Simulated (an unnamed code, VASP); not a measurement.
## SiGe in VASP and in the unnamed code

```
CELL_PARAMETERS angstrom
4.18126 0.00000 0.00000
-2.09063 3.62108 0.00000
0.00000 0.00000 5.52070
ATOMIC_POSITIONS crystal
Ge 0.33333 0.66667 0.25000
Ge 0.66667 0.33333 0.75000
Si 0.66667 0.33333 0.25000
Si 0.33333 0.66667 0.75000
```

Alike in both runs: task single point; functional PBE; k mesh 6 × 6 × 4; occupations fermi-dirac, width 0.02 eV; collinear spin.

|  | VASP | unnamed code |
| --- | --- | --- |
| version | VASP 6.6.1 | unnamed code |
| potentials or method | VASP PAW PBE potentials, release 64 (Ge_d, Si) | plane waves |
| plane-wave cutoff (eV) | 500 | 420 |
| valence electrons in the cell | 36 | 36 |

VASP gave:

- gap on the k mesh at the Fermi level (eV): none
- pressure (GPa): 1.8
- traceless stress, the component that is largest in VASP (GPa): -0.90
- net moment per atom (μB): 0.00

Estimate the unnamed code's values.

gap on the k mesh at the Fermi level (eV): none; pressure (GPa): 1.9; traceless stress, the component that is largest in VASP (GPa): -0.95; net moment per atom (μB): 0.00.

A gap of «none» marks a metal or a gap that the smearing closes. The functional is the same, so the differences come from potentials, cutoffs and numerics. The unnamed code's warnings: moment headroom below auto, seeded moment not kept.

Time and hardware:

|  | VASP | unnamed code |
| --- | --- | --- |
| wall time | not given | 4.8 s |
| run on | 1 core | 4 threads |
| processor | Intel Xeon 6975P-C (Granite Rapids) | Arm Neoverse N1 |
| launch command | `mpirun -np 1 vasp_std > vasp.out` | `dft run input.yaml --threads 4 --pin off --max-ram 3686MiB --backend cpu --events-out ev --progress --plain --runs-dir out` |

Each run was timed once on a host shared with other jobs, which can slow it. A run may also have computed things that aren't shown. The unnamed code was a development build. These times show the scale of the cost.
